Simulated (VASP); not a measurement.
# FeO (R-3m) in VASP: settings compared

Aim: see how the results for FeO move with the level of theory and the settings. Levels: LDA, BLYP, PBE. Tasks: single point.

All numbers are computed with VASP 6.6.1; they aren't measurements. Logs are shortened: lines on timing, memory, paths and dates and some standing lists are left out, and cuts for length are marked.

## 1. The cell of the first run

Symmetry: R-3m, No. 166, trigonal system. Conventional cell: a = 3.038 Å, b = 3.038 Å, c = 7.559 Å, α = 90.00°, β = 90.00°, γ = 120.00°. Within 2.9 Å of Fe (site symmetry -3m) lie 6 O at 2.16 Å. O (site symmetry -3m) has 6 Fe at 2.16 Å within 2.9 Å.

## 2. Single point, LDA, collinear spin, ferromagnetic start

Contents of INCAR:

```
ALGO = Normal
EDIFF = 1E-6
ENCUT = 600
GGA_COMPAT = False
ISIF = 2
ISMEAR = 1
ISPIN = 2
LASPH = True
LCHARG = True
LELF = True
LMAXMIX = 4
LORBIT = 11
LREAL = False
LVHAR = True
LWAVE = False
MAGMOM = 4.5 0
NBANDS = 18
NELM = 200
PREC = Accurate
SIGMA = 0.15
```

Contents of KPOINTS:

```
k-points
0
Gamma
  5 5 5
```

Contents of POSCAR:

```
FeO
1.0
    1.5188210000      0.8768917132      2.5195773333
   -1.5188210000      0.8768917132      2.5195773333
    0.0000000000     -1.7537834264      2.5195773333
Fe O
1 1
Direct
    0.0000000000      0.0000000000      0.0000000000
    0.5000000000      0.5000000000      0.5000000000
```

Potentials or basis: VASP PAW LDA potentials, release 64 (Fe, O).

The run is started by

```sh
$ cat potpaw_LDA.64/Fe/POTCAR potpaw_LDA.64/O/POTCAR > POTCAR
$ mpirun -np 1 vasp_std > vasp.out
```

OUTCAR:

```text
EDIFF = 1E-6
   ENCUT = 600
   ISIF = 2
   ISMEAR = 1
   ISPIN = 2
   LASPH = True
   LORBIT = 11
   LREAL = False
   NELM = 200
   PREC = Accurate

 ion  position               nearest neighbor table
   1  0.000  0.000  0.000-   2 2.16   2 2.16   2 2.16   2 2.16   2 2.16   2 2.16
   2  0.500  0.500  0.500-   1 2.16   1 2.16   1 2.16   1 2.16   1 2.16   1 2.16

  LATTYP: Found a trigonal (rhomboedric) cell.
 ALAT       =     3.0698576914
 COS(alpha) =     0.5104391329

  Lattice vectors:

 A1 = (   1.5188210000,   0.8768917132,   2.5195773333)
 A2 = (  -1.5188210000,   0.8768917132,   2.5195773333)
 A3 = (   0.0000000000,  -1.7537834264,   2.5195773333)

Analysis of symmetry for initial positions (statically):
=====================================================================
 Subroutine PRICEL returns:
 Original cell was already a primitive cell.

 Routine SETGRP: Setting up the symmetry group for a
 trigonal (rhombohedral) supercell.

 Subroutine GETGRP returns: Found 12 space group operations
 (whereof 12 operations were pure point group operations)
 out of a pool of 12 trial point group operations.

The static configuration has the point symmetry D_3d.

Analysis of symmetry for dynamics (positions and initial velocities):
=====================================================================
 Subroutine PRICEL returns:
 Original cell was already a primitive cell.

 Routine SETGRP: Setting up the symmetry group for a
 trigonal (rhombohedral) supercell.

 Subroutine GETGRP returns: Found 12 space group operations
 (whereof 12 operations were pure point group operations)
 out of a pool of 12 trial point group operations.

The dynamic configuration has the point symmetry D_3d.

Analysis of structural, dynamic, and magnetic symmetry:
=====================================================================
 Subroutine PRICEL returns:
 Original cell was already a primitive cell.

 Routine SETGRP: Setting up the symmetry group for a
 trigonal (rhombohedral) supercell.

 Subroutine GETGRP returns: Found 12 space group operations
 (whereof 12 operations were pure point group operations)
 out of a pool of 12 trial point group operations.

The overall configuration has the point symmetry D_3d.

 Subroutine INISYM returns: Found 12 space group operations
 (whereof 12 operations are pure point group operations),
 and found     1 'primitive' translations

----------------------------------------------------------------------------------------

                                     Primitive cell

  volume of cell :      20.1341

  direct lattice vectors                    reciprocal lattice vectors
     1.518821000  0.876891713  2.519577333     0.329202717  0.190065277  0.132297322
    -1.518821000  0.876891713  2.519577333    -0.329202717  0.190065277  0.132297322
     0.000000000 -1.753783426  2.519577333     0.000000000 -0.380130555  0.132297322

  length of vectors
     3.069857691  3.069857691  3.069857691     0.402494497  0.402494497  0.402494497

  position of ions in fractional coordinates (direct lattice)
     0.000000000  0.000000000  0.000000000
     0.500000000  0.500000000  0.500000000

  ion indices of the primitive-cell ions
   primitive index   ion index
                 1           1
                 2           2

----------------------------------------------------------------------------------------

 KPOINTS: k-points

Automatic generation of k-mesh.
 Grid dimensions read from file:
 generate k-points for:    5    5    5

 Generating k-lattice:

  Cartesian coordinates                     Fractional coordinates (reciprocal lattice)
     0.065840543  0.038013055  0.026459464     0.200000000  0.000000000 -0.000000000
    -0.065840543  0.038013055  0.026459464     0.000000000  0.200000000 -0.000000000
     0.000000000 -0.076026111  0.026459464    -0.000000000 -0.000000000  0.200000000

  Length of vectors
     0.080498899  0.080498899  0.080498899

  Shift w.r.t. Gamma in fractional coordinates (k-lattice)
     0.000000000  0.000000000  0.000000000

 Subroutine IBZKPT returns following result:
 ===========================================

 Found     19 irreducible k-points:

 Following reciprocal coordinates:
            Coordinates               Weight
  0.000000  0.000000  0.000000      1.000000
  0.200000  0.000000  0.000000      6.000000
  0.400000 -0.000000  0.000000      6.000000
  0.200000  0.200000  0.000000      6.000000
  0.400000  0.200000  0.000000     12.000000
 -0.400000  0.200000  0.000000     12.000000
[... 11 lines left out ...]
  0.400000  0.400000  0.400000      2.000000
 -0.400000  0.400000  0.400000      6.000000
   k-points           NKPTS =     19   k-points in BZ     NKDIM =     19   number of bands    NBANDS=     18
   number of dos      NEDOS =    301   number of ions     NIONS =      2
   total plane-waves  NPLWV =  21952
   dimension x,y,z NGX =    28 NGY =   28 NGZ =   28
   dimension x,y,z NGXF=    56 NGYF=   56 NGZF=   56
   ions per type =               1   1
   NGX,Y,Z   is equivalent  to a cutoff of  15.16, 15.16, 15.16 a.u.
   NGXF,Y,Z  is equivalent  to a cutoff of  30.33, 30.33, 30.33 a.u.
 SYSTEM =  unknown system
   PREC   = accura    normal or accurate (medium, high low for compatibility)
   ISTART =      0    job   : 0-new  1-cont  2-samecut
   ICHARG =      2    charge: 1-file 2-atom 10-const
   ISPIN  =      2    spin polarized calculation?
   LNONCOLLINEAR =      F non collinear calculations
   LSORBIT =      F    spin-orbit coupling
   LASPH  =      T    aspherical Exc in radial PAW
   ENCUT  =  600.0 eV  44.10 Ry    6.64 a.u.   6.13  6.13  6.13*2*pi/ulx,y,z
   NELM   =    200;   NELMIN=  2; NELMDL= -5     # of ELM steps
   EDIFF  = 0.1E-05   stopping-criterion for ELM
   LREAL  =      F    real-space projection
   EDIFFG = 0.1E-04   stopping-criterion for IOM
   NSW    =      0    number of steps for IOM
   IBRION =     -1    ionic relax: 0-MD 1-quasi-New 2-CG
   NFREE  =      0    steps in history (QN), initial steepest desc. (CG)
   ISIF   =      2    stress and relaxation
   ISYM   =      2    0-nonsym 1-usesym 2-fastsym
   POTIM  = 0.5000    time-step for ionic-motion
   TEBEG  =    0.0;   TEEND  =   0.0 temperature during run
   PSTRESS=    0.0 pullay stress
   NELECT =      14.0000    total number of electrons
[... 12 lines left out ...]
   LORBIT       =     11    0 simple, 1 ext, 2 COOP (PROOUT), +10 PAW based schemes
   GGA     = CA    functional components
   LHFCALC =     F    Hartree Fock is set to
   AEXX    =    0.0000 exact exchange contribution
   IVDW    =     0    specifies the selected vdW correction
   LEPSILON=     F    determine dielectric tensor
   LRPA    =     F    only Hartree local field effects (RPA)
 spin polarized calculation
 Methfessel and Paxton  Order N= 1 SIGMA  =   0.15
  energy-cutoff  :      600.00
  volume of cell :       20.13
 maximum number of plane-waves:       684
 NGX is ok and might be reduce to    28

 number of electron      14.0000000 magnetization       3.9988796

 Free energy of the ion-electron system (eV)
  ---------------------------------------------------
  ext. energy  EPLUGINS =         0.00000000
  ---------------------------------------------------
  free energy    TOTEN  =       -16.39723024 eV

  energy without entropy =      -16.39663162  energy(sigma->0) =      -16.39703070

 E-fermi :   5.8283     XC(G=0): -12.5929

 val. band max:        5.8252484890   @ k =  -0.2000   0.2000   0.0000
 cond. band min:       5.8437927111   @ k =  -0.4000   0.4000   0.4000
 fundamental gap:      0.0185442221
 Fermi energy:         5.8282972069

 spin component 1

 k-point     1 :       0.0000    0.0000    0.0000
  band No.  band energies     occupation
      1     -14.5635      1.00000
      2       1.9768      1.00000
      3       2.0785      1.00000
      4       2.0785      1.00000
      5       2.0994      1.00000
      6       2.1676      1.00000
[... 10 lines left out ...]
     17      26.3498      0.00000
     18      29.3945      0.00000

 k-point     2 :       0.2000    0.0000    0.0000
  band No.  band energies     occupation
      1     -14.1812      1.00000
      2      -0.3082      1.00000
      3       0.4021      1.00000
      4       0.4861      1.00000
      5       2.4117      1.00000
      6       2.4588      1.00000
[... 10 lines left out ...]
     17      30.1766      0.00000
     18      32.9955      0.00000

 k-point     3 :       0.4000   -0.0000    0.0000
  band No.  band energies     occupation
      1     -13.4705      1.00000
      2      -2.5370      1.00000
      3      -0.6195      1.00000
      4      -0.5259      1.00000
      5       2.8735      1.00000
      6       2.9305      1.00000
[... 307 lines left out ...]
 k-point    18 :       0.4000    0.4000    0.4000
  band No.  band energies     occupation
      1     -13.5108      1.00000
      2      -2.5885      1.00000
      3      -0.4944      1.00000
      4      -0.4944      1.00000
      5       2.8868      1.00000
      6       2.8868      1.00000
[... 10 lines left out ...]
     17      29.9984      0.00000
     18      32.8031      0.00000

 k-point    19 :      -0.4000    0.4000    0.4000
  band No.  band energies     occupation
      1     -13.3409      1.00000
      2      -2.3016      1.00000
      3      -0.7420      1.00000
      4      -0.4846      1.00000
      5       2.8208      1.00000
      6       2.9524      1.00000
[... 10 lines left out ...]
     17      32.1984      0.00000
     18      33.7969      0.00000
 Fermi energy:         5.8282972069

 spin component 2

 k-point     1 :       0.0000    0.0000    0.0000
  band No.  band energies     occupation
      1     -13.9878      1.00000
      2       2.5893      1.00000
      3       2.6929      1.00000
      4       2.6929      1.00000
      5       4.9657      1.00000
      6       5.0511      1.00000
[... 10 lines left out ...]
     17      27.6350      0.00000
     18      30.5321      0.00000

 k-point     2 :       0.2000    0.0000    0.0000
  band No.  band energies     occupation
      1     -13.6017      1.00000
      2       0.5190      1.00000
      3       1.6790      1.00000
      4       1.7738      1.00000
      5       5.3751      1.00008
      6       5.4058      1.00025
[... 10 lines left out ...]
     17      31.1026      0.00000
     18      34.1327      0.00000

 k-point     3 :       0.4000   -0.0000    0.0000
  band No.  band energies     occupation
      1     -12.8837      1.00000
      2      -1.7590      1.00000
      3       0.7409      1.00000
      4       0.8397      1.00000
      5       5.9986     -0.03407
      6       6.0722     -0.02186
[... 307 lines left out ...]
 k-point    18 :       0.4000    0.4000    0.4000
  band No.  band energies     occupation
      1     -12.9248      1.00000
      2      -1.8161      1.00000
      3       0.8786      1.00000
      4       0.8786      1.00000
      5       6.0174     -0.03527
      6       6.0174     -0.03527
[... 10 lines left out ...]
     17      30.5734      0.00000
     18      33.5111      0.00000

 k-point    19 :      -0.4000    0.4000    0.4000
  band No.  band energies     occupation
      1     -12.7430      1.00000
      2      -1.5294      1.00000
      3       0.2954      1.00000
      4       0.8229      1.00000
      5       5.8438      0.41309
      6       6.1014     -0.01365
[... 10 lines left out ...]
     17      32.8139      0.00000
     18      34.5746      0.00000

------------------------ aborting loop because EDIFF is reached ----------------------------------------

  FORCE on cell =-STRESS in cart. coord.  units (eV):
  Direction    XX          YY          ZZ          XY          YZ          ZX
  --------------------------------------------------------------------------------------
  -------------------------------------------------------------------------------------
  Total       -2.0465496     -2.0465496     -2.1724293     -0.0000000      0.0000000      0.0000000
  in kB     -162.8550965   -162.8550965   -172.8720275     -0.0000000      0.0000000      0.0000000
  external PRESSURE =    -166.1940735 kB  Pullay stress =       0.0000000 kB

 VOLUME and BASIS-vectors are now :
 -----------------------------------------------------------------------------
  energy-cutoff  :      600.00
  volume of cell :       20.13
      direct lattice vectors                 reciprocal lattice vectors
     1.518821000  0.876891713  2.519577333     0.329202717  0.190065277  0.132297322
    -1.518821000  0.876891713  2.519577333    -0.329202717  0.190065277  0.132297322
     0.000000000 -1.753783426  2.519577333     0.000000000 -0.380130555  0.132297322

 POSITION                                       TOTAL-FORCE (eV/Angst)
 -----------------------------------------------------------------------------------
      0.00000      0.00000      0.00000         0.000000      0.000000      0.000000
      0.00000      0.00000      3.77937         0.000000     -0.000000     -0.000000
 -----------------------------------------------------------------------------------
    total drift:                                0.000000     -0.000000      0.000000

  FREE ENERGIE OF THE ION-ELECTRON SYSTEM (eV)
  ---------------------------------------------------
  free  energy   TOTEN  =       -16.3972302446 eV

  energy  without entropy=      -16.3966316159  energy(sigma->0) =      -16.39703070

 total charge

# of ion       s       p       d       tot
------------------------------------------
    1        0.291   0.360   6.105   6.756
    2        1.540   3.408   0.000   4.948
--------------------------------------------------
tot          1.831   3.768   6.105  11.705

 magnetization (x)

# of ion       s       p       d       tot
------------------------------------------
    1        0.024   0.020   3.531   3.575
    2        0.030   0.290   0.000   0.320
--------------------------------------------------
tot          0.054   0.310   3.531   3.895
```

It took 22 s on 1 thread of AMD EPYC 7R43 (Zen 3), shared host; peak memory 0.12 GiB.

What came out:

- Free energy: -16.3972 eV
- Pressure: -16.6 GPa
- Band gap on the k mesh: zero (filled and empty bands overlap)
- Net moment: 4.00 μB per cell
- Site moments: Fe +3.58; O +0.32 μB
- Valence electrons inside the program's atomic spheres: Fe 6.76; O 4.95

Levels at points of the mesh, in eV from the Fermi level:
Spin up:
```
           k point  band 7  band 8  band 9  band 10  band 11  band 12
(0.00, 0.00, 0.00)   -3.66   -3.41   -3.41     0.14    15.31    16.62
```
Spin down:
| k point | band 1 | band 2 | band 3 | band 4 | band 5 | band 6 | band 7 | band 8 | band 9 | band 10 |
| --- | --- | --- | --- | --- | --- | --- | --- | --- | --- | --- |
| (0.00, 0.00, 0.00) | -19.82 | -3.24 | -3.14 | -3.14 | -0.86 | -0.78 | -0.78 | -0.09 | -0.09 | 0.91 |

Caveat: the k points lie up to 0.51 Å⁻¹ apart, too coarse for converged energies and pressures of a metal; a cell with one magnetic atom can't hold antiferromagnetic order, which such compounds often take; semilocal functionals often make such compounds metallic where correlation or magnetic order opens a gap, which also shifts bond lengths.

## 3. Single point, BLYP, collinear spin, ferromagnetic start

Changes to INCAR since step 2:

```diff
@@ -1 +1,5 @@
+AGGAC = 1.0
+AGGAX = 1.0
+ALDAC = 0.0
+ALDAX = 1.0
 ALGO = Normal
@@ -3,2 +7,3 @@
 ENCUT = 600
+GGA = B5
 GGA_COMPAT = False
```

KPOINTS is that of step 2.

POSCAR is that of step 2.

Potentials or basis: VASP PAW PBE potentials, release 64 (Fe, O).

The run is started by

```sh
$ cat potpaw_PBE.64/Fe/POTCAR potpaw_PBE.64/O/POTCAR > POTCAR
$ mpirun -np 1 vasp_std > vasp.out
```

Wall time 36 s (1 thread of AMD EPYC 7R43 (Zen 3), shared host); peak memory 0.14 GiB.

Results (log left out):

```yaml
Free_energy: -13.8815 eV
Pressure: 5.6 GPa
Band_gap_on_the_k_mesh: zero (filled and empty bands overlap)
Net_moment: 4.00 μB per cell
Site_moments: Fe +3.60; O +0.32 μB
Valence_electrons_inside_the_program's_atomic_spheres: Fe 6.75; O 5.01
```

Stress tensor (GPa, compression positive):
```
5.95 0.00 0.00
0.00 5.95 0.00
0.00 0.00 5.04
```

Levels at points of the mesh, in eV from the Fermi level:
Spin up:
| k point | band 6 | band 7 | band 8 | band 9 | band 10 | band 11 | band 12 | band 13 |
| --- | --- | --- | --- | --- | --- | --- | --- | --- |
| (0.00, 0.00, 0.00) | -3.75 | -3.75 | -3.57 | -3.57 | 0.40 | 16.17 | 17.08 | 17.48 |
Spin down:
```tsv
k point	band 3	band 4	band 5	band 6	band 7	band 8
(0.00, 0.00, 0.00)	-3.17	-3.17	-0.86	-0.78	-0.78	0.10
```

Caveat: the k points lie up to 0.51 Å⁻¹ apart, too coarse for converged energies and pressures of a metal; the PAW data sets were made with another functional, which shifts forces and pressure a little; a cell with one magnetic atom can't hold antiferromagnetic order, which such compounds often take; semilocal functionals often make such compounds metallic where correlation or magnetic order opens a gap, which also shifts bond lengths. With open d or f shells a metallic result of BLYP can be an artefact of self-interaction; +U or a hybrid may open a gap.

## 4. Single point, PBE, collinear spin, ferromagnetic start

Contents of INCAR:

```
SYSTEM = FeO
PREC     = Accurate       ! precision mode
ENCUT    = 600            ! plane-wave cutoff, eV
EDIFF    = 1E-6           ! SCF threshold, eV
ISMEAR   = 1              ! smearing method
SIGMA    = 0.15           ! smearing width, eV
LREAL    = .FALSE.        ! projectors in reciprocal space
LASPH    = .TRUE.         ! aspherical terms in the spheres
NELM     = 200            ! most SCF steps
ALGO     = Normal         ! electronic algorithm
ISIF     = 2              ! what is computed and relaxed
LWAVE    = .FALSE.        ! write WAVECAR
LCHARG   = .FALSE.        ! write CHGCAR
ISPIN    = 2              ! spin polarisation
MAGMOM   = 4.5 0          ! initial moments
LORBIT   = 11             ! projections on sites
LMAXMIX  = 4              ! l up to which the mixer works
GGA      = PE             ! functional
NBANDS   = 18             ! bands
GGA_COMPAT= .FALSE.
```

Contents of KPOINTS:

```
regular mesh
0
G
  5 5 5
  0 0 0
```

POSCAR is that of step 3.

The run is started by

```sh
$ cat potpaw_PBE.64/Fe/POTCAR potpaw_PBE.64/O/POTCAR > POTCAR
$ mpirun -np 1 vasp_std > vasp.out
```

It took 22 s on 1 thread of AMD EPYC 7R43 (Zen 3), shared host; peak memory 0.14 GiB.

Results (log left out):

| Quantity | Value |
| --- | --- |
| Free energy | -14.9359 eV |
| Pressure | -1.4 GPa |
| Band gap on the k mesh | zero (filled and empty bands overlap) |
| Net moment | 4.01 μB per cell |
| Site moments | Fe +3.62; O +0.30 μB |
| Valence electrons inside the program's atomic spheres | Fe 6.72; O 4.99 |

Stress tensor (GPa, compression positive):
```
-1.13  0.00  0.00
 0.00 -1.13  0.00
 0.00  0.00 -1.91
```

Levels at points of the mesh, in eV from the Fermi level:
Spin up:
```
           k point  band 5  band 6  band 7  band 8  band 9  band 10  band 11  band 12  band 13  band 14
(0.00, 0.00, 0.00)   -3.90   -3.80   -3.80   -3.75   -3.75     0.00    15.38    16.66    17.07    17.07
```
Spin down:
```tsv
k point	band 1	band 2	band 3	band 4	band 5	band 6	band 7	band 8	band 9	band 10
(0.00, 0.00, 0.00)	-20.20	-3.34	-3.24	-3.24	-0.85	-0.77	-0.77	0.13	0.13	0.81
```

Caveat: the k points lie up to 0.51 Å⁻¹ apart, too coarse for converged energies and pressures of a metal; a cell with one magnetic atom can't hold antiferromagnetic order, which such compounds often take; semilocal functionals often make such compounds metallic where correlation or magnetic order opens a gap, which also shifts bond lengths. With open d or f shells a metallic result of PBE can be an artefact of self-interaction; +U or a hybrid may open a gap.

## 5. Summary

```csv
level,potentials or basis,gap on the mesh (eV),pressure (GPa),moment (μB)
LDA,"VASP PAW LDA potentials, release 64 (Fe, O)",none,-16.6,4.00
BLYP,"VASP PAW PBE potentials, release 64 (Fe, O)",none,5.6,4.00
PBE,"VASP PAW PBE potentials, release 64 (Fe, O)",none,-1.4,4.01
```

Alike in all rows: task single point; spin collinear, ferromagnetic start; cell as given; k mesh 5 × 5 × 5; cutoff (eV) 600; smearing methfessel-paxton 0.15 eV.

Caveats: all runs use coarse meshes; a cell with one magnetic atom can't hold antiferromagnetic order, which such compounds often take; semilocal functionals often make such compounds metallic where correlation or magnetic order opens a gap, which also shifts bond lengths; the PAW data sets were made with another functional, which shifts forces and pressure a little (at least some runs).

Absolute energies hang on the potentials; compare differences alone.
